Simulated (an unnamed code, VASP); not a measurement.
**Two plane-wave programs on Ge2Sb2Te5**

INCAR

```
ALGO = Normal
EDIFF = 1E-6
ENCUT = 520
GGA = PE
ISIF = 2
ISMEAR = 0
LASPH = True
LCHARG = False
LREAL = False
LWAVE = False
NBANDS = 44
NELM = 80
PREC = Accurate
SIGMA = 0.03
```

Contents of KPOINTS:

```
k-points
0
Gamma
  9 9 2
```

The input POSCAR:

```
Ge2Sb2Te5
1.0
    4.5625000000      0.0000000000      0.0000000000
   -2.2812500000      3.9512409048      0.0000000000
    0.0000000000      0.0000000000     18.3880000000
Ge Sb Te
2 2 5
Direct
    0.0000000000      0.0000000000      0.3314713560
    0.0000000000      0.0000000000      0.6685286440
    0.3333333333      0.6666666667      0.1121550832
    0.6666666667      0.3333333333      0.8878449168
    0.0000000000      0.0000000000      0.0000000000
    0.3333333333      0.6666666667      0.7913602895
    0.6666666667      0.3333333333      0.2086397105
    0.3333333333      0.6666666667      0.4097504733
    0.6666666667      0.3333333333      0.5902495267
```

Input for the unnamed code:

```yaml
crystal:
  lattice:
    - [4.5625, 0.0, 0.0]
    - [-2.28125, 3.9512409048, 0.0]
    - [0.0, 0.0, 18.388]
  atoms:
    - { symbol: Ge, position: [0.0, 0.0, 0.331471356] }
    - { symbol: Ge, position: [0.0, 0.0, 0.668528644] }
    - { symbol: Sb, position: [0.3333333333, 0.6666666667, 0.1121550832] }
    - { symbol: Sb, position: [0.6666666667, 0.3333333333, 0.8878449168] }
    - { symbol: Te, position: [0.0, 0.0, 0.0] }
    - { symbol: Te, position: [0.3333333333, 0.6666666667, 0.7913602895] }
    - { symbol: Te, position: [0.6666666667, 0.3333333333, 0.2086397105] }
    - { symbol: Te, position: [0.3333333333, 0.6666666667, 0.4097504733] }
    - { symbol: Te, position: [0.6666666667, 0.3333333333, 0.5902495267] }
basis:
  ecutwfc: 420
kpoints:
  mp_grid: { grid: [9, 9, 2] }
hamiltonian:
  xc: pbe
  pseudopotentials: { kind: paw, paw: { folder: soft_1 } }
scf:
  occupations: { method: gaussian, width: 0.03 }
output:
  forces: true
  stress: true
  eigenvalues: true
```

Alike in both runs: task single point; functional PBE; k mesh 9 × 9 × 2; occupations gaussian, width 0.03 eV; no spin polarisation.

|  | VASP | unnamed code |
| --- | --- | --- |
| version | VASP 6.6.1 | unnamed code |
| potentials or method | VASP PAW PBE potentials, release 64 (Ge_d, Sb, Te) | scalar-relativistic, plane waves, PAW |
| plane-wave cutoff (eV) | 520 | 420 |
| valence electrons in the cell | 68 | 138 |

|  | VASP | unnamed code | unnamed code less VASP |
| --- | --- | --- | --- |
| gap on the k mesh at the Fermi level (eV) | 0.14 | 0.14 | -0.002 |
| least direct gap on the mesh (eV) | 0.14 | 0.14 | -0.002 |
| pressure (GPa) | -5.0 | -5.0 | +0.03 |
| traceless stress, the component that is largest in VASP (GPa) | 1.12 | 1.12 | +0.006 |
| rms of the force components (eV/Å) | 0.264 | 0.266 | +0.0023 |

Atom by atom the forces differ by 0.003 eV/Å (rms over components). VASP's potentials hold 68 valence electrons a cell and the unnamed code's 138, so a difference there can come from the potentials and not from the codes.

Spin-orbit coupling is off throughout.

How long it took:

- unnamed code: 31 s of wall time on 2 threads of an Arm Neoverse N1, started by `dft run input.yaml --threads 2 --pin off --max-ram 4096MiB --backend cpu --events-out ev --progress --plain --runs-dir out`.

Each run was timed once on a host shared with other jobs, which can slow it. A time includes anything else that the run computed. The unnamed code was a development build. These times show the scale of the cost.
